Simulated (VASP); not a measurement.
# RaF2 (Fm-3m) in VASP: further runs

RaF2 is run at these levels: PBE, LDA; tasks: single point.

Everything below comes from runs of VASP 6.6.1. Logs are shortened: lines on timing, memory, paths and dates and some standing lists are left out, and cuts for length are marked.

## (1) The cell of the first run

It takes space group Fm-3m (No. 225, cubic). The conventional cell has a = 6.368 Å, b = 6.368 Å, c = 6.368 Å, α = 90.00°, β = 90.00°, γ = 90.00°. Ra (site symmetry m-3m) has 8 F at 2.76 Å within 3.6 Å. Within 3.6 Å of F (site symmetry -43m) lie 4 Ra at 2.76 Å and 6 F at 3.18 Å.

## (2) Single point, PBE

File INCAR:

```
PREC = Accurate
ENCUT = 600
EDIFF = 1E-6
ISMEAR = 0
SIGMA = 0.01
LREAL = False
LASPH = True
NELM = 120
ALGO = Normal
ISIF = 2
LWAVE = False
LCHARG = False
GGA = PE
NBANDS = 19
GGA_COMPAT = False
```

File KPOINTS:

```
Automatic mesh
0
Gamma
  4 4 4
```

File POSCAR:

```
RaF2
1.0
    0.0000000000      3.1840005424      3.1840005424
    3.1840005424      0.0000000000      3.1840005424
    3.1840005424      3.1840005424      0.0000000000
Ra F
1 2
Direct
    0.0000000000      0.0000000000      0.0000000000
    0.2500000000      0.2500000000      0.2500000000
    0.7500000000      0.7500000000      0.7500000000
```

Potentials or basis: VASP PAW PBE potentials, release 64 (Ra_sv, F).

On the command line:

```bash
$ cat potpaw_PBE.64/Ra_sv/POTCAR potpaw_PBE.64/F/POTCAR > POTCAR
$ mpirun -np 1 vasp_std > vasp.out
```

OUTCAR:

```text
PREC = Accurate
   ENCUT = 600
   EDIFF = 1E-6
   ISMEAR = 0
   LREAL = False
   LASPH = True
   NELM = 120
   ISIF = 2
   GGA = PE

 ion  position               nearest neighbor table
   1  0.000  0.000  0.000-   2 2.76   3 2.76   3 2.76   3 2.76   3 2.76   2 2.76   2 2.76   2 2.76

   2  0.250  0.250  0.250-   1 2.76   1 2.76   1 2.76   1 2.76
   3  0.750  0.750  0.750-   1 2.76   1 2.76   1 2.76   1 2.76

  LATTYP: Found a face centered cubic cell.
 ALAT       =     6.3680010848

  Lattice vectors:

 A1 = (   0.0000000000,   3.1840005424,   3.1840005424)
 A2 = (   3.1840005424,   0.0000000000,   3.1840005424)
 A3 = (   3.1840005424,   3.1840005424,   0.0000000000)

Analysis of symmetry for initial positions (statically):
=====================================================================
 Subroutine PRICEL returns:
 Original cell was already a primitive cell.

 Routine SETGRP: Setting up the symmetry group for a
 face centered cubic supercell.

 Subroutine GETGRP returns: Found 48 space group operations
 (whereof 48 operations were pure point group operations)
 out of a pool of 48 trial point group operations.

The static configuration has the point symmetry O_h .

Analysis of symmetry for dynamics (positions and initial velocities):
=====================================================================
 Subroutine PRICEL returns:
 Original cell was already a primitive cell.

 Routine SETGRP: Setting up the symmetry group for a
 face centered cubic supercell.

 Subroutine GETGRP returns: Found 48 space group operations
 (whereof 48 operations were pure point group operations)
 out of a pool of 48 trial point group operations.

The dynamic configuration has the point symmetry O_h .

 Subroutine INISYM returns: Found 48 space group operations
 (whereof 48 operations are pure point group operations),
 and found     1 'primitive' translations

----------------------------------------------------------------------------------------

                                     Primitive cell

  volume of cell :      64.5579

  direct lattice vectors                    reciprocal lattice vectors
     0.000000000  3.184000542  3.184000542    -0.157035149  0.157035149  0.157035149
     3.184000542  0.000000000  3.184000542     0.157035149 -0.157035149  0.157035149
     3.184000542  3.184000542  0.000000000     0.157035149  0.157035149 -0.157035149

  length of vectors
     4.502856750  4.502856750  4.502856750     0.271992857  0.271992857  0.271992857

  position of ions in fractional coordinates (direct lattice)
     0.000000000  0.000000000  0.000000000
     0.250000000  0.250000000  0.250000000
     0.750000000  0.750000000  0.750000000

  ion indices of the primitive-cell ions
   primitive index   ion index
                 1           1
                 2           2
                 3           3

----------------------------------------------------------------------------------------

 KPOINTS: Automatic mesh

Automatic generation of k-mesh.
 Grid dimensions read from file:
 generate k-points for:    4    4    4

 Generating k-lattice:

  Cartesian coordinates                     Fractional coordinates (reciprocal lattice)
    -0.039258787  0.039258787  0.039258787     0.250000000  0.000000000  0.000000000
     0.039258787 -0.039258787  0.039258787     0.000000000  0.250000000  0.000000000
     0.039258787  0.039258787 -0.039258787     0.000000000  0.000000000  0.250000000

  Length of vectors
     0.067998214  0.067998214  0.067998214

  Shift w.r.t. Gamma in fractional coordinates (k-lattice)
     0.000000000  0.000000000  0.000000000

 Subroutine IBZKPT returns following result:
 ===========================================

 Found      8 irreducible k-points:

 Following reciprocal coordinates:
            Coordinates               Weight
  0.000000  0.000000  0.000000      1.000000
  0.250000  0.000000  0.000000      8.000000
  0.500000  0.000000  0.000000      4.000000
  0.250000  0.250000  0.000000      6.000000
  0.500000  0.250000  0.000000     24.000000
 -0.250000  0.250000  0.000000     12.000000
  0.500000  0.500000  0.000000      3.000000
 -0.250000  0.500000  0.250000      6.000000
   k-points           NKPTS =      8   k-points in BZ     NKDIM =      8   number of bands    NBANDS=     19
   number of dos      NEDOS =    301   number of ions     NIONS =      3
   total plane-waves  NPLWV =  46656
   dimension x,y,z NGX =    36 NGY =   36 NGZ =   36
   dimension x,y,z NGXF=    72 NGYF=   72 NGZF=   72
   ions per type =               1   2
   NGX,Y,Z   is equivalent  to a cutoff of  13.29, 13.29, 13.29 a.u.
   NGXF,Y,Z  is equivalent  to a cutoff of  26.58, 26.58, 26.58 a.u.
 SYSTEM =  unknown system
   PREC   = accura    normal or accurate (medium, high low for compatibility)
   ISTART =      0    job   : 0-new  1-cont  2-samecut
   ICHARG =      2    charge: 1-file 2-atom 10-const
   ISPIN  =      1    spin polarized calculation?
   LNONCOLLINEAR =      F non collinear calculations
   LSORBIT =      F    spin-orbit coupling
   LASPH  =      T    aspherical Exc in radial PAW
   ENCUT  =  600.0 eV  44.10 Ry    6.64 a.u.   8.99  8.99  8.99*2*pi/ulx,y,z
   NELM   =    120;   NELMIN=  2; NELMDL= -5     # of ELM steps
   EDIFF  = 0.1E-05   stopping-criterion for ELM
   LREAL  =      F    real-space projection
   EDIFFG = 0.1E-04   stopping-criterion for IOM
   NSW    =      0    number of steps for IOM
   IBRION =     -1    ionic relax: 0-MD 1-quasi-New 2-CG
   NFREE  =      0    steps in history (QN), initial steepest desc. (CG)
   ISIF   =      2    stress and relaxation
   ISYM   =      2    0-nonsym 1-usesym 2-fastsym
   POTIM  = 0.5000    time-step for ionic-motion
   TEBEG  =    0.0;   TEEND  =   0.0 temperature during run
   PSTRESS=    0.0 pullay stress
   NELECT =      24.0000    total number of electrons
   NUPDOWN=      -1.0000    fix difference up-down
   EMIN   =  10.00;   EMAX   =-10.00  energy-range for DOS
   EFERMI =   0.00;   METHOD = LEGACY
   ISMEAR =     0;   SIGMA  =   0.01  broadening in eV -4-tet -1-fermi 0-gaus
   EFERMI_NEDOS =   21; number of points for ismear=-14 and -15
   IALGO  =     38    algorithm
   IMIX   =      4    mixing-type and parameters
     AMIX     =   0.40;   BMIX     =  1.00
     AMIX_MAG =   1.60;   BMIX_MAG =  1.00
  volume/ion in A,a.u.               =      21.52       145.22
  Fermi-wavevector in a.u.,A,eV,Ry     =   1.177142  2.224475 18.853087  1.385663
  Thomas-Fermi vector in A             =   2.313494
   LORBIT       =      0    0 simple, 1 ext, 2 COOP (PROOUT), +10 PAW based schemes
   GGA     = PE    functional components
   LHFCALC =     F    Hartree Fock is set to
   AEXX    =    0.0000 exact exchange contribution
   IVDW    =     0    specifies the selected vdW correction
   LEPSILON=     F    determine dielectric tensor
   LRPA    =     F    only Hartree local field effects (RPA)
 non-spin polarized calculation
 Gauss-broadening in eV      SIGMA  =   0.01
  energy-cutoff  :      600.00
  volume of cell :       64.56
 maximum number of plane-waves:      2180
   NGX = 17   NGY = 17   NGZ = 17

 number of electron      24.0000007 magnetization

 Free energy of the ion-electron system (eV)
  ---------------------------------------------------
  ext. energy  EPLUGINS =         0.00000000
  ---------------------------------------------------
  free energy    TOTEN  =       -16.32632640 eV

  energy without entropy =      -16.32632640  energy(sigma->0) =      -16.32632640

 E-fermi :  -0.8898     XC(G=0):  -8.7639

 val. band max:       -0.9833126934   @ k =  -0.2500   0.2500   0.0000
 cond. band min:       5.0729483031   @ k =   0.0000   0.0000   0.0000
 fundamental gap:      6.0562609965
 Fermi energy:        -0.8898187594

 k-point     1 :       0.0000    0.0000    0.0000
  band No.  band energies     occupation
      1     -25.7881      2.00000
      2     -20.0481      2.00000
      3     -19.9884      2.00000
      4      -7.3446      2.00000
      5      -7.3446      2.00000
      6      -7.3446      2.00000
[... 11 lines left out ...]
     18      10.9325      0.00000
     19      11.9793      0.00000

 k-point     2 :       0.2500    0.0000    0.0000
  band No.  band energies     occupation
      1     -25.7362      2.00000
      2     -20.1148      2.00000
      3     -20.0301      2.00000
      4      -7.5216      2.00000
      5      -7.4594      2.00000
      6      -7.4594      2.00000
[... 11 lines left out ...]
     18      11.0678      0.00000
     19      11.1818      0.00000

 k-point     3 :       0.5000    0.0000    0.0000
  band No.  band energies     occupation
      1     -25.6828      2.00000
      2     -20.1796      2.00000
      3     -20.0758      2.00000
      4      -7.6688      2.00000
      5      -7.5655      2.00000
      6      -7.5655      2.00000
[... 11 lines left out ...]
     18      11.5237      0.00000
     19      12.2294      0.00000

 k-point     4 :       0.2500    0.2500    0.0000
  band No.  band energies     occupation
      1     -25.7188      2.00000
      2     -20.1428      2.00000
      3     -20.0374      2.00000
      4      -7.6296      2.00000
      5      -7.6296      2.00000
      6      -7.3035      2.00000
[... 11 lines left out ...]
     18      11.2686      0.00000
     19      12.1231      0.00000

 k-point     5 :       0.5000    0.2500    0.0000
  band No.  band energies     occupation
      1     -25.6652      2.00000
      2     -20.1861      2.00000
      3     -20.1046      2.00000
      4      -7.7695      2.00000
      5      -7.7295      2.00000
      6      -7.4223      2.00000
[... 11 lines left out ...]
     18      11.5696      0.00000
     19      12.1814      0.00000

 k-point     6 :      -0.2500    0.2500    0.0000
  band No.  band energies     occupation
      1     -25.6831      2.00000
      2     -20.1534      2.00000
      3     -20.1013      2.00000
      4      -7.6567      2.00000
      5      -7.5874      2.00000
      6      -7.5697      2.00000
[... 11 lines left out ...]
     18      11.6134      0.00000
     19      12.0591      0.00000

 k-point     7 :       0.5000    0.5000    0.0000
  band No.  band energies     occupation
      1     -25.6471      2.00000
      2     -20.2396      2.00000
      3     -20.0857      2.00000
      4      -7.8797      2.00000
      5      -7.8797      2.00000
      6      -7.2464      2.00000
[... 11 lines left out ...]
     18      11.6958      0.00000
     19      11.9189      0.00000

 k-point     8 :      -0.2500    0.5000    0.2500
  band No.  band energies     occupation
      1     -25.6472      2.00000
      2     -20.1638      2.00000
      3     -20.1638      2.00000
      4      -7.9045      2.00000
      5      -7.5675      2.00000
      6      -7.5675      2.00000
[... 11 lines left out ...]
     18      11.9181      0.00000
     19      12.1966      0.00000

------------------------ aborting loop because EDIFF is reached ----------------------------------------

  FORCE on cell =-STRESS in cart. coord.  units (eV):
  Direction    XX          YY          ZZ          XY          YZ          ZX
  --------------------------------------------------------------------------------------
  -------------------------------------------------------------------------------------
  Total        0.6999571      0.6999571      0.6999571      0.0000000     -0.0000000      0.0000000
  in kB       17.3713113     17.3713113     17.3713113      0.0000000     -0.0000000      0.0000000
  external PRESSURE =      17.3713113 kB  Pullay stress =       0.0000000 kB

 VOLUME and BASIS-vectors are now :
 -----------------------------------------------------------------------------
  energy-cutoff  :      600.00
  volume of cell :       64.56
      direct lattice vectors                 reciprocal lattice vectors
     0.000000000  3.184000542  3.184000542    -0.157035149  0.157035149  0.157035149
     3.184000542  0.000000000  3.184000542     0.157035149 -0.157035149  0.157035149
     3.184000542  3.184000542  0.000000000     0.157035149  0.157035149 -0.157035149

 POSITION                                       TOTAL-FORCE (eV/Angst)
 -----------------------------------------------------------------------------------
      0.00000      0.00000      0.00000        -0.000000      0.000000     -0.000000
      1.59200      1.59200      1.59200         0.000000      0.000000      0.000000
      4.77600      4.77600      4.77600        -0.000000     -0.000000     -0.000000
 -----------------------------------------------------------------------------------
    total drift:                                0.000000      0.000000      0.000000

  FREE ENERGIE OF THE ION-ELECTRON SYSTEM (eV)
  ---------------------------------------------------
  free  energy   TOTEN  =       -16.3263263958 eV

  energy  without entropy=      -16.3263263958  energy(sigma->0) =      -16.32632640
```

It took 19 s on 1 thread of Intel Xeon Platinum 8488C (Sapphire Rapids), shared host; peak memory 0.21 GiB.

What came out:

```yaml
Free_energy: -16.3263 eV
Pressure: 1.7 GPa
Band_gap_on_the_k_mesh: 6.06 eV (least direct gap 6.22 eV)
```

Caveat: the k points lie up to 0.43 Å⁻¹ apart; spin-orbit coupling is left out, which moves the levels of the heavy elements.

## (3) Single point, PBE

File INCAR:

```
SYSTEM = RaF2
PREC = Accurate ; ENCUT = 600
EDIFF = 1E-6 ; ISMEAR = 0
SIGMA = 0.01 ; LREAL = .FALSE.
LASPH = .TRUE. ; NELM = 120
ALGO = Normal ; ISIF = 2
LWAVE = .FALSE. ; LCHARG = .FALSE.
GGA = PE ; NBANDS = 19
GGA_COMPAT = .FALSE.
```

File KPOINTS:

```
Automatic mesh
0
G
  4 4 4
  0 0 0
```

POSCAR is that of step 2.

Potentials or basis: VASP PAW PBE potentials, release 64 (Ra_sv, F).

On the command line:

```bash
$ cat potpaw_PBE.64/Ra_sv/POTCAR potpaw_PBE.64/F/POTCAR > POTCAR
$ mpirun -np 1 vasp_std > vasp.out
```

Run time: 27 s. Hardware: 1 thread of Intel Xeon Platinum 8488C (Sapphire Rapids), shared host; peak memory 0.21 GiB.

It converged, with:

```
Free energy            : -16.3263 eV
Pressure               : 1.7 GPa
Band gap on the k mesh : 6.06 eV (least direct gap 6.22 eV)
```

Levels at points of the mesh, in eV from the valence-band top:
```tsv
k point	band 9	band 10	band 11	band 12	band 13	band 14	band 15	band 16
(0.00, 0.00, 0.00)	-1.45	-0.17	-0.17	-0.17	6.06	9.80	9.80	11.92
(0.50, 0.00, 0.00)	-0.79	-0.29	-0.13	-0.13	8.99	9.28	9.60	9.60
(0.50, 0.50, 0.00)	-0.45	-0.31	-0.14	-0.14	7.26	9.37	11.64	12.66
```

Caveat: the k points lie up to 0.43 Å⁻¹ apart; spin-orbit coupling is left out, which moves the levels of the heavy elements. A k mesh can miss the band edges.

## (4) Single point, LDA

File INCAR:

```
ALGO = Normal ; EDIFF = 1E-6
ENCUT = 600 ; GGA = CA
GGA_COMPAT = F ; ISIF = 2
ISMEAR = 0 ; LASPH = T
LCHARG = F ; LREAL = F
LWAVE = F ; NBANDS = 19
NELM = 120 ; PREC = Accurate
SIGMA = 0.01
```

File KPOINTS:

```
k-points
0
Gamma
  4 4 4
```

POSCAR is that of step 3.

Potentials or basis: VASP PAW LDA potentials, release 64 (Ra_sv, F).

On the command line:

```bash
$ cat potpaw_LDA.64/Ra_sv/POTCAR potpaw_LDA.64/F/POTCAR > POTCAR
$ mpirun -np 1 vasp_std > vasp.out
```

OUTCAR:

```text
EDIFF = 1E-6
   ENCUT = 600
   GGA = CA
   ISIF = 2
   ISMEAR = 0
   LASPH = T
   LREAL = F
   NELM = 120
   PREC = Accurate

 ion  position               nearest neighbor table
   1  0.000  0.000  0.000-   2 2.76   3 2.76   3 2.76   3 2.76   3 2.76   2 2.76   2 2.76   2 2.76

   2  0.250  0.250  0.250-   1 2.76   1 2.76   1 2.76   1 2.76
   3  0.750  0.750  0.750-   1 2.76   1 2.76   1 2.76   1 2.76

  LATTYP: Found a face centered cubic cell.
 ALAT       =     6.3680010848

  Lattice vectors:

 A1 = (   0.0000000000,   3.1840005424,   3.1840005424)
 A2 = (   3.1840005424,   0.0000000000,   3.1840005424)
 A3 = (   3.1840005424,   3.1840005424,   0.0000000000)

Analysis of symmetry for initial positions (statically):
=====================================================================
 Subroutine PRICEL returns:
 Original cell was already a primitive cell.

 Routine SETGRP: Setting up the symmetry group for a
 face centered cubic supercell.

[... 147 lines left out ...]
  free energy    TOTEN  =       -17.81582668 eV

  energy without entropy =      -17.81582668  energy(sigma->0) =      -17.81582668

 E-fermi :  -1.3140     XC(G=0):  -9.3896

 val. band max:       -1.3974646586   @ k =  -0.2500   0.2500   0.0000
 cond. band min:       4.3179947170   @ k =   0.0000   0.0000   0.0000
 fundamental gap:      5.7154593756
 Fermi energy:        -1.3140433658

 k-point     1 :       0.0000    0.0000    0.0000
  band No.  band energies     occupation
      1     -26.0459      2.00000
      2     -20.0505      2.00000
      3     -19.9751      2.00000
      4      -7.6576      2.00000
      5      -7.6576      2.00000
      6      -7.6576      2.00000
[... 153 lines left out ...]
      6      -7.8928      2.00000
[... 11 lines left out ...]
     18      11.2967      0.00000
     19      11.7174      0.00000

------------------------ aborting loop because EDIFF is reached ----------------------------------------

  FORCE on cell =-STRESS in cart. coord.  units (eV):
  Direction    XX          YY          ZZ          XY          YZ          ZX
  --------------------------------------------------------------------------------------
  -------------------------------------------------------------------------------------
  Total       -1.4407728     -1.4407728     -1.4407728      0.0000000      0.0000000     -0.0000000
  in kB      -35.7566380    -35.7566380    -35.7566380      0.0000000      0.0000000     -0.0000000
  external PRESSURE =     -35.7566380 kB  Pullay stress =       0.0000000 kB

 VOLUME and BASIS-vectors are now :
 -----------------------------------------------------------------------------
  energy-cutoff  :      600.00
  volume of cell :       64.56
      direct lattice vectors                 reciprocal lattice vectors
     0.000000000  3.184000542  3.184000542    -0.157035149  0.157035149  0.157035149
     3.184000542  0.000000000  3.184000542     0.157035149 -0.157035149  0.157035149
     3.184000542  3.184000542  0.000000000     0.157035149  0.157035149 -0.157035149

 POSITION                                       TOTAL-FORCE (eV/Angst)
 -----------------------------------------------------------------------------------
      0.00000      0.00000      0.00000         0.000000      0.000000      0.000000
      1.59200      1.59200      1.59200         0.000000      0.000000      0.000000
      4.77600      4.77600      4.77600        -0.000000     -0.000000     -0.000000
 -----------------------------------------------------------------------------------
    total drift:                                0.000000      0.000000      0.000000

  FREE ENERGIE OF THE ION-ELECTRON SYSTEM (eV)
  ---------------------------------------------------
  free  energy   TOTEN  =       -17.8158266834 eV

  energy  without entropy=      -17.8158266834  energy(sigma->0) =      -17.81582668
```

Run time: 16 s. Hardware: 1 thread of Intel Xeon Platinum 8488C (Sapphire Rapids), shared host; peak memory 0.18 GiB.

Results:

```yaml
Free_energy: -17.8158 eV
Pressure: -3.6 GPa
Band_gap_on_the_k_mesh: 5.72 eV (least direct gap 5.90 eV)
```

Levels at points of the mesh, in eV from the valence-band top:
| k point | band 10 | band 11 | band 12 | band 13 | band 14 | band 15 |
| --- | --- | --- | --- | --- | --- | --- |
| (0.00, 0.00, 0.00) | -0.18 | -0.18 | -0.18 | 5.72 | 9.64 | 9.64 |
| (0.50, 0.00, 0.00) | -0.30 | -0.14 | -0.14 | 8.77 | 8.90 | 9.42 |
| (0.50, 0.50, 0.00) | -0.33 | -0.13 | -0.13 | 6.98 | 9.19 | 11.57 |

Caveat: the k points lie up to 0.43 Å⁻¹ apart; spin-orbit coupling is left out, which moves the levels of the heavy elements.

(Continued in part 2 of 2.)
